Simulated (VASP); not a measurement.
# TeWS in VASP: settings compared, part 2 of 2

VASP 6.6.1. The steps go on from the part before.

### Step 3. Single point, r2SCAN

POSCAR reads:

```
TeWS
1.0
    3.3448306309      0.0000000000      0.0000000000
   -1.6724153155      2.8967082977      0.0000000000
    0.0000000000      0.0000000000     30.7478601040
W S Te
1 1 1
Direct
    0.0000000000      0.0000000000      0.2984740214
    0.3333333333      0.6666666667      0.3453154305
    0.6666666667      0.3333333333      0.2343204364
```

INCAR.step1 reads:

```
  PREC = Accurate
  ENCUT = 440
  ISMEAR = 0
  SIGMA = 0.01
  LREAL = False
  LASPH = True
  NELM = 120
  LDIPOL = True
  IDIPOL = 3
  DIPOL = 0.5 0.5 0.293
  NBANDS = 20
  GGA = PE
  ALGO = Normal
  EDIFF = 1E-5
  LWAVE = True
  LCHARG = False
  GGA_COMPAT = False
  NELMDL = -8
```

INCAR.step2 reads:

```
  PREC = Accurate
  ENCUT = 440
  EDIFF = 1E-6
  ISMEAR = 0
  SIGMA = 0.01
  LREAL = False
  LASPH = True
  NELM = 120
  ALGO = Normal
  ISIF = 2
  LWAVE = False
  LCHARG = True
  LDIPOL = True
  IDIPOL = 3
  DIPOL = 0.5 0.5 0.293
  METAGGA = R2SCAN
  LMIXTAU = True
  LELF = True
  LVHAR = True
  LVACPOTAV = True
  NBANDS = 20
  ISTART = 1
  GGA_COMPAT = False
```

KPOINTS reads:

```
Automatic mesh
0
Gamma
  6 6 1
```

Potentials or basis: VASP PAW PBE potentials, release 64 (W_sv, S, Te).

Started as:

```console
$ cat potpaw_PBE.64/W_sv/POTCAR potpaw_PBE.64/S/POTCAR potpaw_PBE.64/Te/POTCAR > POTCAR
$ cp INCAR.step1 INCAR
$ mpirun -np 1 vasp_std > vasp.out
$ cp INCAR.step2 INCAR
$ mpirun -np 1 vasp_std > vasp.out
```

OUTCAR:

```text
PREC = Accurate
   ENCUT = 440
   EDIFF = 1E-6
   ISMEAR = 0
   LREAL = False
   LASPH = True
   NELM = 120
   ISIF = 2
   METAGGA = R2SCAN
   ISTART = 1

 ion  position               nearest neighbor table
   1  0.000  0.000  0.298-   2 2.41   2 2.41   2 2.41   3 2.76   3 2.76   3 2.76
   2  0.333  0.667  0.345-   1 2.41   1 2.41   1 2.41
   3  0.667  0.333  0.234-   1 2.76   1 2.76   1 2.76

  LATTYP: Found a hexagonal cell.
 ALAT       =     3.3448306309
 C/A-ratio  =     9.1926508386

  Lattice vectors:

 A1 = (   3.3448306309,   0.0000000000,   0.0000000000)
 A2 = (  -1.6724153155,   2.8967082977,   0.0000000000)
 A3 = (   0.0000000000,   0.0000000000,  30.7478601040)

Analysis of symmetry for initial positions (statically):
=====================================================================
 Subroutine PRICEL returns:
 Original cell was already a primitive cell.

 Routine SETGRP: Setting up the symmetry group for a
 hexagonal supercell.

 Subroutine GETGRP returns: Found  6 space group operations
 (whereof  6 operations were pure point group operations)
[... 152 lines left out ...]

 val. band max:       -1.7227416135   @ k =   0.3333   0.3333   0.0000
 cond. band min:      -1.3879201537   @ k =   0.1667   0.1667   0.0000
 fundamental gap:      0.3348214597
 Fermi energy:        -1.4979360118

 k-point     1 :       0.0000    0.0000    0.0000
  band No.  band energies     occupation
      1     -78.4458      2.00000
      2     -41.9790      2.00000
      3     -41.9729      2.00000
      4     -41.9729      2.00000
      5     -17.2807      2.00000
      6     -15.8658      2.00000
[... 150 lines left out ...]
     19       5.5058      0.00000
     20       5.6273      0.00000

------------------------ aborting loop because EDIFF is reached ----------------------------------------

 vacuum level on the upper side and lower side of the slab       (xc-potential included)         0.386        -0.438

  FORCE on cell =-STRESS in cart. coord.  units (eV):
  Direction    XX          YY          ZZ          XY          YZ          ZX
  --------------------------------------------------------------------------------------
  -------------------------------------------------------------------------------------
  Total       -0.0573142     -0.0573142      0.2161024      0.0000000      0.0000000      0.0000000
  in kB       -0.3082327     -0.3082327      1.1621879      0.0000000      0.0000000      0.0000000
  external PRESSURE =       0.1819075 kB  Pullay stress =       0.0000000 kB

 VOLUME and BASIS-vectors are now :
 -----------------------------------------------------------------------------
  energy-cutoff  :      440.00
  volume of cell :      297.92
      direct lattice vectors                 reciprocal lattice vectors
     3.344830631  0.000000000  0.000000000     0.298968800  0.172609717  0.000000000
    -1.672415316  2.896708298  0.000000000     0.000000000  0.345219434  0.000000000
     0.000000000  0.000000000 30.747860104     0.000000000  0.000000000  0.032522588

 POSITION                                       TOTAL-FORCE (eV/Angst)
 -----------------------------------------------------------------------------------
      0.00000      0.00000      9.17744        -0.000000      0.000000      0.027234
     -0.00000      1.93114     10.61771         0.000000     -0.000000      0.053042
      1.67242      0.96557      7.20485        -0.000000      0.000000     -0.080276
 -----------------------------------------------------------------------------------
    total drift:                               -0.000000     -0.000000     -0.000369

  FREE ENERGIE OF THE ION-ELECTRON SYSTEM (eV)
  ---------------------------------------------------
  free  energy   TOTEN  =       -85.3550780682 eV

  energy  without entropy=      -85.3550780682  energy(sigma->0) =      -85.35507807

 vacuum level on the upper side and lower side of the slab         3.323         2.116
```

OSZICAR.step1:

```text
N       E                     dE             d eps       ncg     rms          rms(c)
DAV:   1     0.163298862111E+03    0.16330E+03   -0.11729E+04   336   0.853E+02
DAV:   2    -0.519037992472E+01   -0.16849E+03   -0.16494E+03   392   0.202E+02
DAV:   3    -0.215450404425E+02   -0.16355E+02   -0.16269E+02   392   0.613E+01
[... 14 lines left out ...]
DAV:  18    -0.207845442616E+02   -0.52048E-04   -0.17977E-05   280   0.312E-02    0.170E-02
DAV:  19    -0.207847172701E+02   -0.17301E-03   -0.51860E-05   292   0.269E-02    0.199E-02
DAV:  20    -0.207847486142E+02   -0.31344E-04   -0.47291E-06   256   0.846E-03    0.188E-02
DAV:  21    -0.207847989975E+02   -0.50383E-04   -0.32709E-06   248   0.754E-03    0.534E-03
DAV:  22    -0.207848078008E+02   -0.88034E-05   -0.28251E-07   272   0.296E-03
   1 F= -.20784808E+02 E0= -.20784808E+02  d E =-.621442E-96
```

Wall time 4.5 min (1 thread of Intel Xeon 8481C, shared host); peak memory 0.41 GiB.

What came out:

```
Free energy                            : -85.3551 eV
Largest force                          : 0.080 eV/Å
Band gap on the k mesh                 : 0.33 eV (least direct gap 0.55 eV)
Ionisation potential of the upper face : 5.05 eV
```

Forces on the atoms (eV/Å):
```
W    0.000  0.000  0.027
S    0.000  0.000  0.053
Te   0.000  0.000 -0.080
```

Caveat: the PAW data sets were made with another functional, which shifts forces and pressure a little; spin-orbit coupling is left out, which moves the levels of the heavy elements.

### Step 4. Single point, PBE

INCAR reads:

```
PREC = Accurate ; ENCUT = 400
EDIFF = 1E-6 ; ISMEAR = 0
SIGMA = 0.01 ; LREAL = F
LASPH = T ; NELM = 120
ALGO = Normal ; ISIF = 2
LWAVE = F ; LCHARG = F
LDIPOL = T ; IDIPOL = 3
DIPOL = 0.5 0.5 0.293 ; GGA = PE
NBANDS = 20 ; GGA_COMPAT = F
NELMDL = -8
```

KPOINTS reads:

```
regular mesh
0
Gamma
  6 6 1
```

POSCAR is that of step 3.

Started as:

```console
$ cat potpaw_PBE.64/W_sv/POTCAR potpaw_PBE.64/S/POTCAR potpaw_PBE.64/Te/POTCAR > POTCAR
$ mpirun -np 1 vasp_std > vasp.out
```

It took 64 s on 1 thread of Intel Xeon 8481C, shared host; peak memory 0.34 GiB.

The run converged. Its results:

```
Free energy            : -20.7847 eV
Largest force          : 0.404 eV/Å
Band gap on the k mesh : 0.33 eV (least direct gap 0.56 eV)
```

Forces on the atoms (eV/Å):
```
W    0.000  0.000  0.068
S    0.000  0.000  0.337
Te   0.000  0.000 -0.404
```

Levels at points of the mesh, in eV from the valence-band top:
```tsv
k point	band 10	band 11	band 12	band 13	band 14	band 15	band 16	band 17
(0.00, 0.00, 0.00)	-3.66	-0.73	-0.73	-0.53	0.84	0.84	2.98	3.86
(0.50, 0.00, 0.00)	-4.01	-3.20	-1.76	-1.15	1.39	1.50	2.70	3.52
```

Caveat: spin-orbit coupling is left out, which moves the levels of the heavy elements.

### Step 5. Single point, PBE

INCAR reads:

```
SYSTEM = TeWS
PREC = Accurate
ENCUT = 400
EDIFF = 1E-6
ISMEAR = 0
SIGMA = 0.01
LREAL = .False.
LASPH = .True.
NELM = 120
ALGO = Normal
ISIF = 2
LWAVE = .False.
LCHARG = .False.
LDIPOL = .True.
IDIPOL = 3
DIPOL = 0.5 0.5 0.293
GGA = PE
NBANDS = 20
GGA_COMPAT = .False.
NELMDL = -8
```

KPOINTS reads:

```
regular mesh
0
Gamma
  6 6 1
  0 0 0
```

POSCAR is that of step 4.

Potentials or basis: VASP PAW PBE potentials, release 64 (W_sv, S, Te).

Started as:

```console
$ cat potpaw_PBE.64/W_sv/POTCAR potpaw_PBE.64/S/POTCAR potpaw_PBE.64/Te/POTCAR > POTCAR
$ mpirun -np 1 vasp_std > vasp.out
```

OUTCAR:

```text
SYSTEM = TeWS
   PREC = Accurate
   ENCUT = 400
   EDIFF = 1E-6
   ISMEAR = 0
   LREAL = .False.
   LASPH = .True.
   NELM = 120
   ISIF = 2
   GGA = PE
   NELMDL = -8

 ion  position               nearest neighbor table
   1  0.000  0.000  0.298-   2 2.41   2 2.41   2 2.41   3 2.76   3 2.76   3 2.76
   2  0.333  0.667  0.345-   1 2.41   1 2.41   1 2.41
   3  0.667  0.333  0.234-   1 2.76   1 2.76   1 2.76

  LATTYP: Found a hexagonal cell.
 ALAT       =     3.3448306309
 C/A-ratio  =     9.1926508386

  Lattice vectors:

 A1 = (   3.3448306309,   0.0000000000,   0.0000000000)
 A2 = (  -1.6724153155,   2.8967082977,   0.0000000000)
 A3 = (   0.0000000000,   0.0000000000,  30.7478601040)

Analysis of symmetry for initial positions (statically):
=====================================================================
 Subroutine PRICEL returns:
 Original cell was already a primitive cell.

 Routine SETGRP: Setting up the symmetry group for a
 hexagonal supercell.

 Subroutine GETGRP returns: Found  6 space group operations
 (whereof  6 operations were pure point group operations)
 out of a pool of 24 trial point group operations.

[... 152 lines left out ...]
 cond. band min:      -1.3246456478   @ k =   0.1667   0.1667   0.0000
 fundamental gap:      0.3311520017
 Fermi energy:        -1.5097856414

 k-point     1 :       0.0000    0.0000    0.0000
  band No.  band energies     occupation
      1     -76.3660      2.00000
      2     -40.5392      2.00000
      3     -40.5392      2.00000
      4     -40.5377      2.00000
      5     -16.4545      2.00000
      6     -15.1404      2.00000
[... 150 lines left out ...]
     19       5.1537      0.00000
     20       5.3399      0.00000

------------------------ aborting loop because EDIFF is reached ----------------------------------------

 vacuum level on the upper side and lower side of the slab       (xc-potential included)         0.548        -0.564

  FORCE on cell =-STRESS in cart. coord.  units (eV):
  Direction    XX          YY          ZZ          XY          YZ          ZX
  --------------------------------------------------------------------------------------
  -------------------------------------------------------------------------------------
  Total        0.2649133      0.2649133      1.2627812     -0.0000000     -0.0000000      0.0000000
  in kB        1.4246908      1.4246908      6.7911748     -0.0000000     -0.0000000      0.0000000
  external PRESSURE =       3.2135188 kB  Pullay stress =       0.0000000 kB

 VOLUME and BASIS-vectors are now :
 -----------------------------------------------------------------------------
  energy-cutoff  :      400.00
  volume of cell :      297.92
      direct lattice vectors                 reciprocal lattice vectors
     3.344830631  0.000000000  0.000000000     0.298968800  0.172609717  0.000000000
    -1.672415316  2.896708298  0.000000000     0.000000000  0.345219434  0.000000000
     0.000000000  0.000000000 30.747860104     0.000000000  0.000000000  0.032522588

 POSITION                                       TOTAL-FORCE (eV/Angst)
 -----------------------------------------------------------------------------------
      0.00000      0.00000      9.17744         0.000000     -0.000000      0.067614
     -0.00000      1.93114     10.61771         0.000000     -0.000000      0.336839
      1.67242      0.96557      7.20485        -0.000000      0.000000     -0.404453
 -----------------------------------------------------------------------------------
    total drift:                               -0.000000     -0.000000     -0.000549

  FREE ENERGIE OF THE ION-ELECTRON SYSTEM (eV)
  ---------------------------------------------------
  free  energy   TOTEN  =       -20.7847343927 eV

  energy  without entropy=      -20.7847343927  energy(sigma->0) =      -20.78473439

 vacuum level on the upper side and lower side of the slab         3.272         2.138
```

OSZICAR:

```text
N       E                     dE             d eps       ncg     rms          rms(c)
DAV:   1     0.140199086524E+03    0.14020E+03   -0.11480E+04   352   0.789E+02
DAV:   2    -0.802841440806E+01   -0.14823E+03   -0.14431E+03   400   0.186E+02
DAV:   3    -0.215610304537E+02   -0.13533E+02   -0.13445E+02   372   0.558E+01
[... 20 lines left out ...]
DAV:  24    -0.207847260466E+02   -0.51695E-05   -0.19215E-07   268   0.161E-03    0.275E-03
DAV:  25    -0.207847294560E+02   -0.34094E-05   -0.45727E-08   240   0.929E-04    0.109E-03
DAV:  26    -0.207847321389E+02   -0.26829E-05   -0.90915E-08   248   0.122E-03    0.800E-04
DAV:  27    -0.207847334197E+02   -0.12808E-05   -0.19492E-08   248   0.518E-04    0.797E-04
DAV:  28    -0.207847343927E+02   -0.97301E-06   -0.14872E-08   228   0.417E-04
   1 F= -.20784734E+02 E0= -.20784734E+02  d E =-.806700E-96
```

It took 62 s on 1 thread of Intel Xeon 8481C, shared host; peak memory 0.35 GiB.

Results:

```
Free energy            : -20.7847 eV
Largest force          : 0.404 eV/Å
Band gap on the k mesh : 0.33 eV (least direct gap 0.56 eV)
```

Forces on the atoms (eV/Å):
```
W    0.000  0.000  0.068
S    0.000  0.000  0.337
Te   0.000  0.000 -0.404
```

Caveat: spin-orbit coupling is left out, which moves the levels of the heavy elements.

### Step 6. Summary

```csv
level,cutoff (eV),gap on the mesh (eV),largest force (eV/Å)
PBEsol,400,0.34,0.07
r2SCAN,440,0.33,0.08
PBE,400,0.33,0.40
```

Alike in all rows: task single point; potentials or basis VASP PAW PBE potentials, release 64 (W_sv, S, Te); no spin polarisation; cell as given; k mesh 6 × 6 × 1; smearing gaussian 0.01 eV.

On the cell as given the gap runs from 0.33 eV (PBE) to 0.34 eV (PBEsol).

Caveats: spin-orbit coupling is left out, which moves the levels of the heavy elements; the PAW data sets were made with another functional, which shifts forces and pressure a little (at least some runs).

Absolute energies hang on the potentials; compare differences alone.
